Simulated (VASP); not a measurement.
# Al12H in VASP: notebook

Al12H is run at these levels: PBE; tasks: single point.

Program: VASP 6.6.1. These are calculated values, not measurements. Logs are shortened: lines on timing, memory, paths and dates and some standing lists are left out, and cuts for length are marked.

### 1 The cell of the first run

The cell holds a slab with vacuum, 13 atoms: a = 5.714 Å, b = 5.714 Å, c = 21.602 Å, α = 90.00°, β = 90.00°, γ = 120.00°.

### 2 Single point, PBE, collinear spin

The input, INCAR:

```
SYSTEM = Al12H
  PREC = Accurate
  ENCUT = 520
  EDIFF = 1E-6
  ISMEAR = 0
  SIGMA = 0.1
  LREAL = .False.
  LASPH = .True.
  NELM = 150
  ALGO = Normal
  ISIF = 2
  LWAVE = .False.
  LCHARG = .False.
  ISPIN = 2
  MAGMOM = 0 0 0 0 0 0 0 0 0 0 0 0 1
  LORBIT = 11
  LDIPOL = .True.
  IDIPOL = 3
  DIPOL = 0.5 0.5 0.304
  GGA = PE
  NBANDS = 34
```

The input, KPOINTS:

```
Automatic mesh
0
Gamma
  6 6 1
  0 0 0
```

The input, POSCAR:

```
Al12H
1.0
    5.7143028096      0.0000000000      0.0000000000
   -2.8571514048      4.9487313980      0.0000000000
    0.0000000000      0.0000000000     21.6016424764
Al H
12 1
Direct
    0.3333333333      0.1666666667      0.1851711047
    0.3333333333      0.6666666667      0.1851711047
    0.8333333333      0.1666666667      0.1851711047
    0.8333333333      0.6666666667      0.1851711047
    0.1666666667      0.3333333333      0.2916873740
    0.1666666667      0.8333333333      0.2916873740
    0.6666666667      0.3333333333      0.2916873740
    0.6666666667      0.8333333333      0.2916873740
    0.0000000000      0.0000000000      0.3981939098
    0.0000000000      0.5000000000      0.3981939098
    0.5000000000      0.0000000000      0.3981939098
    0.5000000000      0.5000000000      0.3981939098
    0.0000000000      0.0000000000      0.4528193857
```

Potentials or basis: VASP PAW PBE potentials, release 64 (Al, H).

Run with:

```
cat potpaw_PBE.64/Al/POTCAR potpaw_PBE.64/H/POTCAR > POTCAR
mpirun -np 1 vasp_std > vasp.out
```

OUTCAR:

```text
SYSTEM = Al12H
   PREC = Accurate
   ENCUT = 520
   EDIFF = 1E-6
   ISMEAR = 0
   LREAL = .False.
   LASPH = .True.
   NELM = 150
   ISIF = 2
   ISPIN = 2
   LORBIT = 11
   GGA = PE

 ion  position               nearest neighbor table
   1  0.333  0.167  0.185-   5 2.83   6 2.83   7 2.83   4 2.86   2 2.86   2 2.86   4 2.86   3 2.86
                             3 2.86
   2  0.333  0.667  0.185-   6 2.83   5 2.83   8 2.83   3 2.86   1 2.86   1 2.86   3 2.86   4 2.86
                             4 2.86
   3  0.833  0.167  0.185-   7 2.83   8 2.83   5 2.83   4 2.86   2 2.86   4 2.86   2 2.86   1 2.86
                             1 2.86
   4  0.833  0.667  0.185-   8 2.83   7 2.83   6 2.83   3 2.86   1 2.86   3 2.86   1 2.86   2 2.86
                             2 2.86
   5  0.167  0.333  0.292-   9 2.83  12 2.83  10 2.83   1 2.83   2 2.83   3 2.83   8 2.86   6 2.86
                             6 2.86   8 2.86   7 2.86   7 2.86
   6  0.167  0.833  0.292-  10 2.83  11 2.83   9 2.83   2 2.83   1 2.83   4 2.83   7 2.86   5 2.86
                             5 2.86   7 2.86   8 2.86   8 2.86
   7  0.667  0.333  0.292-  11 2.83  10 2.83  12 2.83   3 2.83   4 2.83   1 2.83   8 2.86   6 2.86
                             8 2.86   6 2.86   5 2.86   5 2.86
   8  0.667  0.833  0.292-  12 2.83   9 2.83  11 2.83   4 2.83   3 2.83   2 2.83   7 2.86   5 2.86
                             7 2.86   5 2.86   6 2.86   6 2.86
   9  0.000  0.000  0.398-  13 1.18   5 2.83   8 2.83   6 2.83  12 2.86  10 2.86  10 2.86  12 2.86
                            11 2.86  11 2.86
  10  0.000  0.500  0.398-   6 2.83   7 2.83   5 2.83   9 2.86  11 2.86   9 2.86  11 2.86  12 2.86
                            12 2.86
  11  0.500  0.000  0.398-   7 2.83   6 2.83   8 2.83  10 2.86  12 2.86  12 2.86  10 2.86   9 2.86
                             9 2.86
  12  0.500  0.500  0.398-   8 2.83   5 2.83   7 2.83   9 2.86  11 2.86  11 2.86   9 2.86  10 2.86
                            10 2.86
  13  0.000  0.000  0.453-   9 1.18

  LATTYP: Found a hexagonal cell.
 ALAT       =     5.7143028096
 C/A-ratio  =     3.7802761240

  Lattice vectors:

 A1 = (   5.7143028096,   0.0000000000,   0.0000000000)
 A2 = (  -2.8571514048,   4.9487313980,   0.0000000000)
 A3 = (   0.0000000000,   0.0000000000,  21.6016424764)

Analysis of symmetry for initial positions (statically):
=====================================================================
 Subroutine PRICEL returns:
 Original cell was already a primitive cell.

 Routine SETGRP: Setting up the symmetry group for a
 hexagonal supercell.

[... 434 lines left out ...]
  band No.  band energies     occupation
      1     -10.7401      1.00000
      2      -9.1099      1.00000
      3      -6.7114      1.00000
      4      -5.1719      1.00000
      5      -4.8400      1.00000
      6      -4.8400      1.00000
[... 220 lines left out ...]
     29       3.2040      0.00000
     30       3.2209      0.00000
 [bands above 30 left out]

------------------------ aborting loop because EDIFF is reached ----------------------------------------

 vacuum level on the upper side and lower side of the slab       (xc-potential included)         0.122        -0.133

  FORCE on cell =-STRESS in cart. coord.  units (eV):
  Direction    XX          YY          ZZ          XY          YZ          ZX
  --------------------------------------------------------------------------------------
  -------------------------------------------------------------------------------------
  Total       -1.5345966     -1.5345966     15.8760935      0.0000000     -0.0000000      0.0000000
  in kB       -4.0249540     -4.0249540     41.6399620      0.0000000     -0.0000000      0.0000000
  external PRESSURE =      11.1966847 kB  Pullay stress =       0.0000000 kB

 VOLUME and BASIS-vectors are now :
 -----------------------------------------------------------------------------
  energy-cutoff  :      520.00
  volume of cell :      610.86
      direct lattice vectors                 reciprocal lattice vectors
     5.714302810  0.000000000  0.000000000     0.174999476  0.101035995  0.000000000
    -2.857151405  4.948731398  0.000000000     0.000000000  0.202071990  0.000000000
     0.000000000  0.000000000 21.601642476     0.000000000  0.000000000  0.046292776

 POSITION                                       TOTAL-FORCE (eV/Angst)
 -----------------------------------------------------------------------------------
      1.42858      0.82479      4.00000         0.034760      0.020069     -0.080812
     -0.00000      3.29915      4.00000        -0.000000     -0.000000     -0.035617
      4.28573      0.82479      4.00000        -0.034760      0.020069     -0.080812
      2.85715      3.29915      4.00000        -0.000000     -0.040137     -0.080812
      0.00000      1.64958      6.30093         0.000000      0.183655      0.121916
     -1.42858      4.12394      6.30093         0.159050     -0.091828      0.121916
      2.85715      1.64958      6.30093        -0.000000     -0.000000     -0.077647
      1.42858      4.12394      6.30093        -0.159050     -0.091828      0.121916
      0.00000      0.00000      8.60164        -0.000000     -0.000000    -12.328706
     -1.42858      2.47437      8.60164        -0.082788     -0.047798     -0.210710
      2.85715      0.00000      8.60164        -0.000000      0.095595     -0.210710
      1.42858      2.47437      8.60164         0.082788     -0.047798     -0.210710
      0.00000      0.00000      9.78164        -0.000000     -0.000000     12.950788
 -----------------------------------------------------------------------------------
    total drift:                               -0.000000      0.000000     -0.000241

  FREE ENERGIE OF THE ION-ELECTRON SYSTEM (eV)
  ---------------------------------------------------
  free  energy   TOTEN  =       -42.9938936008 eV

  energy  without entropy=      -42.9766359312  energy(sigma->0) =      -42.98526477

 vacuum level on the upper side and lower side of the slab         4.089         3.830

 total charge

# of ion       s       p       d       tot
------------------------------------------
    1        0.455   0.310   0.000   0.765
    2        0.445   0.315   0.000   0.760
    3        0.455   0.310   0.000   0.765
    4        0.455   0.310   0.000   0.765
    5        0.434   0.341   0.000   0.775
    6        0.434   0.341   0.000   0.775
    7        0.432   0.351   0.000   0.783
    8        0.434   0.341   0.000   0.775
    9        0.473   0.491   0.000   0.964
   10        0.462   0.311   0.000   0.774
   11        0.462   0.311   0.000   0.774
   12        0.462   0.311   0.000   0.774
   13        0.706   0.018   0.000   0.724
--------------------------------------------------
tot          6.109   4.063   0.000  10.171

 magnetization (x)

# of ion       s       p       d       tot
------------------------------------------
    1       -0.000  -0.000   0.000  -0.000
    2       -0.000  -0.000   0.000  -0.000
    3       -0.000  -0.000   0.000  -0.000
    4       -0.000  -0.000   0.000  -0.000
    5       -0.000  -0.000   0.000  -0.000
    6       -0.000  -0.000   0.000  -0.000
    7       -0.000  -0.000   0.000  -0.000
    8       -0.000  -0.000   0.000  -0.000
    9       -0.000  -0.000   0.000  -0.000
   10        0.000   0.000   0.000   0.000
   11        0.000   0.000   0.000   0.000
   12        0.000   0.000   0.000   0.000
   13        0.000  -0.000   0.000   0.000
--------------------------------------------------
tot         -0.000  -0.000   0.000  -0.000
```

It took 24 min on 1 thread of Intel Xeon Platinum 8175M at 2.50GHz (Skylake/Cascade Lake), shared host; peak memory 0.92 GiB.

Results:

```yaml
Free_energy: -42.9939 eV
Largest_force: 12.951 eV/Å
Net_moment: 0.00 μB per cell
Valence_electrons_inside_the_program's_atomic_spheres: Al 0.77, 0.76, 0.78, 0.96 (each value once); H 0.72
```

Forces on the atoms (eV/Å):
```
Al    0.035   0.020  -0.081
Al    0.000   0.000  -0.036
Al   -0.035   0.020  -0.081
Al    0.000  -0.040  -0.081
Al    0.000   0.184   0.122
Al    0.159  -0.092   0.122
Al    0.000   0.000  -0.078
Al   -0.159  -0.092   0.122
Al    0.000   0.000 -12.329
Al   -0.083  -0.048  -0.211
Al    0.000   0.096  -0.211
Al    0.083  -0.048  -0.211
H     0.000   0.000  12.951
```

Levels at points of the mesh, in eV from the Fermi level:
Spin up:
| k point | band 17 | band 18 | band 19 | band 20 | band 21 | band 22 |
| --- | --- | --- | --- | --- | --- | --- |
| (0.00, 0.00, 0.00) | -1.86 | -0.39 | -0.39 | -0.24 | -0.17 | -0.17 |
| (0.50, 0.00, 0.00) | -0.50 | -0.25 | -0.01 | 0.92 | 1.00 | 1.31 |
Spin down:
```
           k point  band 16  band 17  band 18  band 19  band 20  band 21  band 22  band 23
(0.00, 0.00, 0.00)    -2.76    -1.86    -0.39    -0.39    -0.24    -0.17    -0.17     0.34
(0.50, 0.00, 0.00)    -0.53    -0.50    -0.25    -0.01     0.92     1.00     1.31     1.44
```

### 3 Single point, PBE, collinear spin

The input, INCAR:

```
PREC     = Accurate       # precision mode
ENCUT    = 520            # plane-wave cutoff, eV
EDIFF    = 1E-7           # SCF threshold, eV
ISMEAR   = 0              # smearing method
SIGMA    = 0.1            # smearing width, eV
LREAL    = False          # projectors in reciprocal space
LASPH    = True           # aspherical terms in the spheres
NELM     = 150            # most SCF steps
ALGO     = Normal         # electronic algorithm
ISIF     = 2              # what is computed and relaxed
LWAVE    = False          # write WAVECAR
LCHARG   = True           # write CHGCAR
ISPIN    = 2              # spin polarisation
MAGMOM   = 0 0 0 0 0 0 0 0 0 0 0 0 1 # initial moments
LORBIT   = 11             # projections on sites
LDIPOL   = True         
IDIPOL   = 3            
DIPOL    = 0.5 0.5 0.307
GGA      = PE             # functional
LELF     = True           # ELF
LVHAR    = True         
LVACPOTAV= True         
NBANDS   = 34             # bands
```

The input, KPOINTS:

```
regular mesh
0
Gamma
  6 6 1
```

POSCAR: that of step 2 with these lines changed.

```diff
@@ -20,2 +20,2 @@
     0.5000000000      0.5000000000      0.3981939098
-    0.0000000000      0.0000000000      0.4528193857
+    0.0000000000      0.0000000000      0.4940199565
```

Potentials or basis: VASP PAW PBE potentials, release 64 (Al, H).

Run with:

```
cat potpaw_PBE.64/Al/POTCAR potpaw_PBE.64/H/POTCAR > POTCAR
mpirun -np 1 vasp_std > vasp.out
```

Wall time 23 min (1 thread of Intel Xeon Platinum 8175M at 2.50GHz (Skylake/Cascade Lake), shared host); peak memory 0.92 GiB.

It converged, with:

| Property | Result |
| --- | --- |
| Free energy | -44.5318 eV |
| Largest force | 2.242 eV/Å |
| Net moment | 0.00 μB per cell |
| Valence electrons inside the program's atomic spheres | Al 0.76, 0.78, 0.74, 0.77 (each value once); H 0.44 |

Forces on the atoms (eV/Å):
```
Al   0.066  0.038 -0.085
Al   0.000  0.000 -0.047
Al  -0.066  0.038 -0.085
Al   0.000 -0.077 -0.085
Al   0.000  0.200  0.062
Al   0.174 -0.100  0.062
Al   0.000  0.000 -0.089
Al  -0.174 -0.100  0.062
Al   0.000  0.000  2.242
Al  -0.049 -0.028 -0.082
Al   0.000  0.057 -0.082
Al   0.049 -0.028 -0.082
H    0.000  0.000 -1.794
```

Levels at points of the mesh, in eV from the Fermi level:
Spin up:
```
           k point  band 16  band 17  band 18  band 19  band 20  band 21  band 22  band 23
(0.00, 0.00, 0.00)    -2.75    -1.42    -0.38    -0.38    -0.24    -0.15    -0.15     0.14
(0.50, 0.00, 0.00)    -0.53    -0.47    -0.25    -0.07     0.92     0.97     1.34     1.43
```
Spin down:
```tsv
k point	band 15	band 16	band 17	band 18	band 19	band 20	band 21	band 22	band 23	band 24
(0.00, 0.00, 0.00)	-2.75	-2.75	-1.42	-0.38	-0.38	-0.24	-0.15	-0.15	0.14	1.38
(0.50, 0.00, 0.00)	-0.53	-0.53	-0.47	-0.25	-0.07	0.92	0.97	1.34	1.43	1.63
```
